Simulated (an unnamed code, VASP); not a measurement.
# One calculation of P2C, two programs

The input INCAR:

```
SYSTEM = P2C
PREC     = Accurate       ! precision mode
ENCUT    = 600            ! plane-wave cutoff, eV
EDIFF    = 1E-6           ! SCF threshold, eV
ISMEAR   = 0              ! smearing method
SIGMA    = 0.1            ! smearing width, eV
LREAL    = .False.        ! projectors in reciprocal space
LASPH    = .True.         ! aspherical terms in the spheres
NELM     = 60             ! most SCF steps
ALGO     = Normal         ! electronic algorithm
ISIF     = 3              ! what is computed and relaxed
LWAVE    = .False.        ! write WAVECAR
LCHARG   = .False.        ! write CHGCAR
GGA      = PE             ! functional
IBRION   = 2              ! ionic algorithm
NSW      = 90             ! ionic steps
EDIFFG   = -0.04          ! ionic threshold
```

File KPOINTS:

```
regular mesh
0
Gamma
  6 6 4
  0 0 0
```

The input POSCAR:

```
P2C
1.0
    2.8858172300      0.0000000000      0.0000000000
    0.0000000000      2.8858172300      0.0000000000
    0.0000000000      0.0000000000      7.3017669800
P C
4 2
Direct
    0.0000000000      0.5000000000      0.3813569400
    0.5000000000      0.0000000000      0.1186430600
    0.0000000000      0.5000000000      0.6186430600
    0.5000000000      0.0000000000      0.8813569400
    0.0000000000      0.0000000000      0.7500000000
    0.0000000000      0.0000000000      0.2500000000
```

Input for the unnamed code:

```yaml
crystal:
  lattice:
    - [2.88581723, 0.0, 0.0]
    - [0.0, 2.88581723, 0.0]
    - [0.0, 0.0, 7.30176698]
  atoms:
    - { symbol: P, position: [0.0, 0.5, 0.38135694] }
    - { symbol: P, position: [0.5, 0.0, 0.11864306] }
    - { symbol: P, position: [0.0, 0.5, 0.61864306] }
    - { symbol: P, position: [0.5, 0.0, 0.88135694] }
    - { symbol: C, position: [0.0, 0.0, 0.75] }
    - { symbol: C, position: [0.0, 0.0, 0.25] }
basis:
  ecutwfc: 420
kpoints:
  mp_grid: { grid: [6, 6, 4] }
hamiltonian:
  xc: pbe
scf:
  occupations: { method: gaussian, width: 0.1 }
  lower_state_search: "off"
output:
  forces: true
  stress: true
  eigenvalues: true
relax:
  adjacent_minimum: "off"
  f_tol: 0.04
  max_steps: 70
  cell: { stress_tol: 0.4 }
```

Alike in both runs: task relaxation of cell and atoms; functional PBE; k mesh 6 × 6 × 4; occupations gaussian, width 0.1 eV; no spin polarisation.

|  | VASP | unnamed code |
| --- | --- | --- |
| version | VASP 6.6.1 | unnamed code |
| potentials or method | VASP PAW PBE potentials, release 64 (P, C), cutoff 600 eV | scalar-relativistic, plane waves, PAW |
| valence electrons in the cell | 28 | 28 |

```csv
,VASP,unnamed code,unnamed code less VASP
"gap on the k mesh at the Fermi level, each at its own relaxed structure (eV)",none,none,-
relaxed volume (Å³/atom),15.44,17.82,+2.380
relaxed length of the cell vector where the two differ most in proportion (Å),11.637,13.402,+1.7644
```

A gap of «none» marks a metal or a gap that the smearing closes. One of these differences is far larger than is usual between the two programs; its cause wasn't traced.

The k mesh is coarse, so the values compare programs but aren't converged. Noted on VASP's run: the volume moved by over 15 %.

Run times:

- unnamed code: 66 s of wall time on 1 thread of an Intel Xeon Platinum 8375C (Ice Lake), started by `dft run input.yaml --threads 1 --pin off --max-ram 2560MiB --backend cpu --events-out ev --progress --plain --runs-dir out`.

Each time is that of a single run on a host shared with other jobs, which can slow it. The unnamed code's time covers its whole relaxation, of 23 steps. The unnamed code was a development build. These times show the scale of the cost.
